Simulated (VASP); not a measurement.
# Si2N (P4_2/mnm) in VASP: further runs

Si2N is run at these levels: PBE; tasks: single point, relaxation of cell and atoms.

Everything below comes from runs of VASP 6.6.1. Logs are shortened: lines on timing, memory, paths and dates and some standing lists are left out, and cuts for length are marked.

## 1. The cell of the first run

Symmetry: P4_2/mnm, No. 136, tetragonal system. Conventional cell: a = 6.688 Å, b = 6.688 Å, c = 2.559 Å, α = 90.00°, β = 90.00°, γ = 90.00°. Si (site symmetry m2m) has 2 N at 1.87 Å and 2 Si at 2.56 Å within 2.6 Å. N (site symmetry mmm) has 4 Si at 1.87 Å and 2 N at 2.56 Å within 2.6 Å.

## 2. Single point, PBE

Contents of INCAR:

```
ALGO     = Normal         # electronic algorithm
EDIFF    = 1E-6           # SCF threshold, eV
ENCUT    = 520            # plane-wave cutoff, eV
GGA      = PE             # functional
ISIF     = 2              # what is computed and relaxed
ISMEAR   = 0              # smearing method
LASPH    = T              # aspherical terms in the spheres
LCHARG   = F              # write CHGCAR
LREAL    = F              # projectors in reciprocal space
LWAVE    = F              # write WAVECAR
NBANDS   = 22             # bands
NELM     = 80             # most SCF steps
PREC     = Accurate       # precision mode
SIGMA    = 0.1            # smearing width, eV
```

Contents of KPOINTS:

```
k-points
0
Gamma
  6 6 14
```

Contents of POSCAR:

```
Si2N
1.0
    6.6875169220      0.0000000000      0.0000000000
    0.0000000000      6.6875169220      0.0000000000
    0.0000000000      0.0000000000      2.5592062470
Si N
4 2
Direct
    0.3557122225      0.3557122225      0.0000000000
    0.6442877775      0.6442877775      0.0000000000
    0.8557122225      0.1442877775      0.5000000000
    0.1442877775      0.8557122225      0.5000000000
    0.0000000000      0.0000000000      0.0000000000
    0.5000000000      0.5000000000      0.5000000000
```

Potentials or basis: VASP PAW PBE potentials, release 64 (Si, N).

On the command line:

```console
cat potpaw_PBE.64/Si/POTCAR potpaw_PBE.64/N/POTCAR > POTCAR
mpirun -np 1 vasp_std > vasp.out
```

OUTCAR:

```text
EDIFF = 1E-6
   ENCUT = 520
   GGA = PE
   ISIF = 2
   ISMEAR = 0
   LASPH = T
   LREAL = F
   NELM = 80
   PREC = Accurate

 ion  position               nearest neighbor table
   1  0.356  0.356  0.000-   6 1.87   6 1.87   2 2.73
   2  0.644  0.644  0.000-   6 1.87   6 1.87   1 2.73
   3  0.856  0.144  0.500-   5 1.87   5 1.87   4 2.73
   4  0.144  0.856  0.500-   5 1.87   5 1.87   3 2.73
   5  0.000  0.000  0.000-   3 1.87   4 1.87   3 1.87   4 1.87
   6  0.500  0.500  0.500-   1 1.87   2 1.87   1 1.87   2 1.87

  LATTYP: Found a simple tetragonal cell.
 ALAT       =     6.6875169220
 C/A-ratio  =     0.3826840779

  Lattice vectors:

 A1 = (   6.6875169220,   0.0000000000,   0.0000000000)
 A2 = (   0.0000000000,   6.6875169220,   0.0000000000)
 A3 = (   0.0000000000,   0.0000000000,   2.5592062470)

Analysis of symmetry for initial positions (statically):
=====================================================================
 Subroutine PRICEL returns:
 Original cell was already a primitive cell.

 Routine SETGRP: Setting up the symmetry group for a
 simple tetragonal supercell.

 Subroutine GETGRP returns: Found 16 space group operations
 (whereof  8 operations were pure point group operations)
 out of a pool of 16 trial point group operations.

The static configuration has the point symmetry D_2h.
 The point group associated with its full space group is D_4h.

Analysis of symmetry for dynamics (positions and initial velocities):
=====================================================================
 Subroutine PRICEL returns:
 Original cell was already a primitive cell.

 Routine SETGRP: Setting up the symmetry group for a
 simple tetragonal supercell.

 Subroutine GETGRP returns: Found 16 space group operations
 (whereof  8 operations were pure point group operations)
 out of a pool of 16 trial point group operations.

The dynamic configuration has the point symmetry D_2h.
 The point group associated with its full space group is D_4h.

 Subroutine INISYM returns: Found 16 space group operations
 (whereof  8 operations are pure point group operations),
 and found     1 'primitive' translations

----------------------------------------------------------------------------------------

                                     Primitive cell

[... 98 lines left out ...]
   EDIFF  = 0.1E-05   stopping-criterion for ELM
   LREAL  =      F    real-space projection
   EDIFFG = 0.1E-04   stopping-criterion for IOM
   NSW    =      0    number of steps for IOM
   IBRION =     -1    ionic relax: 0-MD 1-quasi-New 2-CG
   NFREE  =      0    steps in history (QN), initial steepest desc. (CG)
   ISIF   =      2    stress and relaxation
   ISYM   =      2    0-nonsym 1-usesym 2-fastsym
   POTIM  = 0.5000    time-step for ionic-motion
   TEBEG  =    0.0;   TEEND  =   0.0 temperature during run
   PSTRESS=    0.0 pullay stress
   NELECT =      26.0000    total number of electrons
   NUPDOWN=      -1.0000    fix difference up-down
   EMIN   =  10.00;   EMAX   =-10.00  energy-range for DOS
   EFERMI =   0.00;   METHOD = LEGACY
   ISMEAR =     0;   SIGMA  =   0.10  broadening in eV -4-tet -1-fermi 0-gaus
   EFERMI_NEDOS =   21; number of points for ismear=-14 and -15
   IALGO  =     38    algorithm
   IMIX   =      4    mixing-type and parameters
     AMIX     =   0.40;   BMIX     =  1.00
     AMIX_MAG =   1.60;   BMIX_MAG =  1.00
  volume/ion in A,a.u.               =      19.08       128.73
  Fermi-wavevector in a.u.,A,eV,Ry     =   0.998897  1.887643 13.575841  0.997796
  Thomas-Fermi vector in A             =   2.131152
   LORBIT       =      0    0 simple, 1 ext, 2 COOP (PROOUT), +10 PAW based schemes
   GGA     = PE    functional components
   LHFCALC =     F    Hartree Fock is set to
   AEXX    =    0.0000 exact exchange contribution
   IVDW    =     0    specifies the selected vdW correction
   LEPSILON=     F    determine dielectric tensor
   LRPA    =     F    only Hartree local field effects (RPA)
 non-spin polarized calculation
 Gauss-broadening in eV      SIGMA  =   0.10
  energy-cutoff  :      520.00
  volume of cell :      114.46
 maximum number of plane-waves:      3113
 NGX is ok and might be reduce to    50
   NGX = 25   NGY = 25   NGZ =  9

 number of electron      25.9999997 magnetization

 Free energy of the ion-electron system (eV)
  ---------------------------------------------------
  ext. energy  EPLUGINS =         0.00000000
  ---------------------------------------------------
  free energy    TOTEN  =       -34.86132485 eV

  energy without entropy =      -34.85392760  energy(sigma->0) =      -34.85762622

 E-fermi :   4.4537     XC(G=0):  -8.9088

 val. band max:        4.4250394261   @ k =   0.3333   0.0000   0.1429
 cond. band min:       4.4615291605   @ k =   0.5000   0.3333   0.2143
 fundamental gap:      0.0364897344
 Fermi energy:         4.4536867448

 k-point     1 :       0.0000    0.0000    0.0000
  band No.  band energies     occupation
      1     -14.1876      2.00000
      2     -14.0860      2.00000
      3      -6.4613      2.00000
      4      -6.4613      2.00000
      5      -2.2516      2.00000
      6      -1.7875      2.00000
[... 589 lines left out ...]
     21      11.1764      0.00000
     22      11.1764      0.00000

 [... further k-points ...]

------------------------ aborting loop because EDIFF is reached ----------------------------------------

  FORCE on cell =-STRESS in cart. coord.  units (eV):
  Direction    XX          YY          ZZ          XY          YZ          ZX
  --------------------------------------------------------------------------------------
  -------------------------------------------------------------------------------------
  Total       -0.0566902     -0.0566902      0.0305684     -0.0000000      0.0000000      0.0000000
  in kB       -0.7935666     -0.7935666      0.4279065     -0.0000000      0.0000000      0.0000000
  external PRESSURE =      -0.3864089 kB  Pullay stress =       0.0000000 kB

 VOLUME and BASIS-vectors are now :
 -----------------------------------------------------------------------------
  energy-cutoff  :      520.00
  volume of cell :      114.46
      direct lattice vectors                 reciprocal lattice vectors
     6.687516922  0.000000000  0.000000000     0.149532332  0.000000000  0.000000000
     0.000000000  6.687516922  0.000000000     0.000000000  0.149532332  0.000000000
     0.000000000  0.000000000  2.559206247     0.000000000  0.000000000  0.390746155

 POSITION                                       TOTAL-FORCE (eV/Angst)
 -----------------------------------------------------------------------------------
      2.37883      2.37883      0.00000         0.018121      0.018121      0.000000
      4.30869      4.30869      0.00000        -0.018121     -0.018121      0.000000
      5.72259      0.96493      1.27960         0.018121     -0.018121      0.000000
      0.96493      5.72259      1.27960        -0.018121      0.018121      0.000000
      0.00000      0.00000      0.00000         0.000000      0.000000      0.000000
      3.34376      3.34376      1.27960         0.000000      0.000000      0.000000
 -----------------------------------------------------------------------------------
    total drift:                                0.000000     -0.000000     -0.000000

  FREE ENERGIE OF THE ION-ELECTRON SYSTEM (eV)
  ---------------------------------------------------
  free  energy   TOTEN  =       -34.8613248523 eV

  energy  without entropy=      -34.8539275964  energy(sigma->0) =      -34.85762622
```

OSZICAR:

```text
N       E                     dE             d eps       ncg     rms          rms(c)
DAV:   1     0.876987417984E+02    0.87699E+02   -0.10529E+04  3520   0.990E+02
DAV:   2    -0.287513262181E+02   -0.11645E+03   -0.11049E+03  4626   0.179E+02
DAV:   3    -0.388639112036E+02   -0.10113E+02   -0.10008E+02  4500   0.529E+01
DAV:   4    -0.390523428635E+02   -0.18843E+00   -0.18819E+00  4398   0.840E+00
DAV:   5    -0.390558396766E+02   -0.34968E-02   -0.34963E-02  4612   0.106E+00    0.134E+01
DAV:   6    -0.347905717099E+02    0.42653E+01   -0.16427E+01  4314   0.249E+01    0.671E+00
DAV:   7    -0.349037259210E+02   -0.11315E+00   -0.18292E+00  3964   0.812E+00    0.331E+00
DAV:   8    -0.348696951108E+02    0.34031E-01   -0.18723E-01  4424   0.247E+00    0.121E+00
DAV:   9    -0.348606639906E+02    0.90311E-02   -0.36444E-02  4492   0.134E+00    0.177E-01
DAV:  10    -0.348612628082E+02   -0.59882E-03   -0.54082E-03  4192   0.410E-01    0.134E-01
DAV:  11    -0.348613831966E+02   -0.12039E-03   -0.15857E-03  4550   0.247E-01    0.596E-02
DAV:  12    -0.348613195931E+02    0.63604E-04   -0.46695E-04  4482   0.150E-01    0.126E-02
DAV:  13    -0.348613244137E+02   -0.48206E-05   -0.43098E-05  4216   0.406E-02    0.724E-03
DAV:  14    -0.348613248523E+02   -0.43868E-06   -0.42765E-06  4086   0.112E-02
   1 F= -.34861325E+02 E0= -.34857626E+02  d E =-.739726E-02
```

stdout:

```text
POSCAR found type information on POSCAR SiN
 POSCAR found :  2 types and       6 ions
 scaLAPACK will be used
 LDA part: xc-table for (Slater+PW92), standard interpolation
 POSCAR, INCAR and KPOINTS ok, starting setup
 FFT: planning ... GRIDC
 FFT: planning ... GRID_SOFT
 FFT: planning ... GRID
 WAVECAR not read
 entering main loop
```

It took 3.3 min on 1 thread of Intel Xeon Platinum 8259CL at 2.50GHz (Skylake/Cascade Lake), shared host; peak memory 0.31 GiB.

What came out:

```yaml
Free_energy: -34.8613 eV
Pressure: 0.0 GPa
Largest_force: 0.026 eV/Å
Band_gap_on_the_k_mesh: zero (bands 13 and 14 overlap by 2.34 eV)
```

Forces on the atoms (eV/Å):
```
Si   0.018  0.018  0.000
Si  -0.018 -0.018  0.000
Si   0.018 -0.018  0.000
Si  -0.018  0.018  0.000
N    0.000  0.000  0.000
N    0.000  0.000  0.000
```

Levels at points of the mesh, in eV from the Fermi level:
| k point | band 11 | band 12 | band 13 | band 14 | band 15 | band 16 |
| --- | --- | --- | --- | --- | --- | --- |
| (0.00, 0.00, 0.00) | -2.79 | -2.31 | -2.31 | 1.05 | 1.77 | 1.77 |
| (0.50, 0.00, 0.00) | -3.00 | -3.00 | -1.31 | -1.31 | 2.16 | 2.16 |
| (0.50, 0.50, 0.00) | -2.45 | -2.45 | -0.74 | -0.74 | 1.14 | 1.14 |
| (0.00, 0.00, 0.50) | -1.52 | -1.52 | -0.16 | -0.16 | 0.62 | 0.62 |
| (0.50, 0.00, 0.50) | -0.96 | -0.96 | -0.75 | -0.75 | 1.69 | 1.69 |
| (0.50, 0.50, 0.50) | -0.98 | -0.98 | -0.59 | -0.59 | 0.23 | 0.23 |

## 3. Relaxation of cell and atoms, PBE

This run uses another cell than the first one, of 7.61 Å³/atom.

Contents of INCAR:

```
ALGO = Normal
EDIFF = 1E-6
EDIFFG = -0.05
ENCUT = 600
GGA = PE
IBRION = 2
ISIF = 3
ISMEAR = 0
LASPH = T
LCHARG = F
LREAL = F
LWAVE = F
NELM = 60
NSW = 80
PREC = Accurate
SIGMA = 0.1
```

Contents of KPOINTS:

```
k-points
0
Gamma
  6 6 8
```

Contents of POSCAR:

```
Si2N
1.0
    4.2149001088      0.0000000000      0.0000000000
    0.0000000000      4.2149001088      0.0000000000
    0.0000000000      0.0000000000      2.5690295974
Si N
4 2
Direct
    0.2953028374      0.2953028374      0.0000000000
    0.7046971626      0.7046971626      0.0000000000
    0.7953028374      0.2046971626      0.5000000000
    0.2046971626      0.7953028374      0.5000000000
    0.0000000000      0.0000000000      0.0000000000
    0.5000000000      0.5000000000      0.5000000000
```

Potentials or basis: VASP PAW PBE potentials, release 64 (Si, N).

On the command line:

```console
cat potpaw_PBE.64/Si/POTCAR potpaw_PBE.64/N/POTCAR > POTCAR
mpirun -np 1 vasp_std > vasp.out
```

Run time: 20 min. Hardware: 1 thread of Intel Xeon Platinum 8259CL at 2.50GHz (Skylake/Cascade Lake), shared host; peak memory 0.2 GiB.

The run converged. Its results:

| Quantity | Value |
| --- | --- |
| Free energy | -33.7999 eV |
| Relaxed volume | 15.58 Å³/atom |
| Relaxed cell | a = 6.024 Å, b = 6.024 Å, c = 2.575 Å, α = 90.00°, β = 90.00°, γ = 90.00° |
| Space group after relaxing (to 0.1 Å) | P4_2/mnm (No. 136) |
| Energy gained by relaxing | 1621.0 meV/atom |
| Ionic steps | 40 |
| Pressure after relaxing | -0.3 GPa |
| Largest force after relaxing | 0.005 eV/Å |
| Band gap on the k mesh | zero (bands 13 and 14 overlap by 2.22 eV) |

Forces on the atoms (eV/Å):
```
Si   0.003  0.003  0.000
Si  -0.003 -0.003  0.000
Si   0.003 -0.003  0.000
Si  -0.003  0.003  0.000
N    0.000  0.000  0.000
N    0.000  0.000  0.000
```

Stress tensor (GPa, compression positive):
```
-0.40  0.00  0.00
 0.00 -0.40  0.00
 0.00  0.00 -0.16
```

Step by step:
```
step  energy change (eV)  largest force (eV/Å)  pressure (GPa)  volume (Å³)
   1              0.0000                1.8777          137.13        45.64
   2             -6.2313                0.2483          -21.46       103.21
   3             -8.7363                0.1385           -0.21        74.10
   4             -8.7362                0.1193           -1.15        74.76
   5             -8.7739                0.0257           -1.30        74.30
   6             -8.7974                0.0780           -1.36        73.66
   7             -8.8144                0.2738           -0.87        72.26
   8             -8.8073                0.1257           -1.40        73.30
   9             -8.8217                0.1957           -1.27        72.79
  10             -8.8226                0.2348           -1.11        72.53
  11             -8.8231                0.2159           -1.21        72.65
  12             -8.8341                0.2268            1.53        71.07
  13             -8.8344                0.2264            1.17        71.27
  14             -8.8498                0.2348            1.38        71.27
  15             -8.8949                0.2134            2.51        71.26
  16             -8.9286                0.0963            7.13        71.23
  17             -8.9320                0.0511            5.25        71.24
  18             -8.9397                0.0431            5.14        71.45
  19             -8.9615                0.0166            4.88        72.08
  20             -9.0007                0.0297            4.86        73.33
  21             -9.0810                0.1552            6.21        75.89
  22             -9.1278                1.2778           11.35        81.13
  23             -9.1485                0.5299            8.72        78.43
  24             -9.1550                0.8642            9.93        79.77
  25             -9.1684                0.9190            9.98        80.30
  26             -9.1983                1.1359           10.17        81.88
  27             -9.1686                1.9068           10.92        85.09
  28             -9.2014                1.3494           10.41        82.87
  29             -9.2424                1.2919            9.76        83.44
  30             -9.3539                1.1313            7.92        85.17
  31             -9.5279                0.8652            4.59        88.69
  32             -9.6604                0.4736           -1.54        95.96
  33             -9.6612                0.4968           -1.18        95.48
  34             -9.6831                0.4208           -0.92        95.10
  35             -9.7202                0.2103           -0.09        93.95
  36             -9.7233                0.1419            0.24        93.52
  37             -9.7233                0.1364            0.26        93.48
  38             -9.7247                0.0798            0.00        93.54
  39             -9.7254                0.0076           -0.42        93.64
  40             -9.7259                0.0047           -0.32        93.46
```

Final structure:
```
Si N
1.0
     6.02434    0.00000    0.00000
     0.00000    6.02434    0.00000
     0.00000    0.00000    2.57517
Si N
4 2
Direct
  0.34289 0.34289 0.00000
  0.65711 0.65711 0.00000
  0.84289 0.15711 0.50000
  0.15711 0.84289 0.50000
  0.00000 0.00000 0.00000
  0.50000 0.50000 0.50000
```

Levels at points of the mesh, in eV from the Fermi level:
```
           k point  band 10  band 11  band 12  band 13  band 14  band 15  band 16  band 17
(0.00, 0.00, 0.00)    -3.40    -3.38    -1.08    -1.08     2.45     2.45     2.77     2.90
(0.50, 0.00, 0.00)    -3.39    -2.52    -2.52    -1.31    -1.31     3.34     3.34     4.80
(0.50, 0.50, 0.00)    -3.39    -1.40    -1.40    -0.33    -0.33     1.48     1.48     4.36
(0.00, 0.00, 0.50)    -1.97    -1.69    -1.69     0.28     0.28     0.44     0.44     1.62
(0.50, 0.00, 0.50)    -3.16    -1.22    -1.22    -0.03    -0.03     2.31     2.31     2.52
(0.50, 0.50, 0.50)    -1.88    -0.73    -0.73    -0.31    -0.31    -0.25    -0.25     3.61
```

Caveat: the volume moved by over 15 % at a fixed basis, so the end points are rough.

(Continued in part 2 of 2.)

The gap in the log of VASP goes by the Fermi energy; the results here count the filled bands.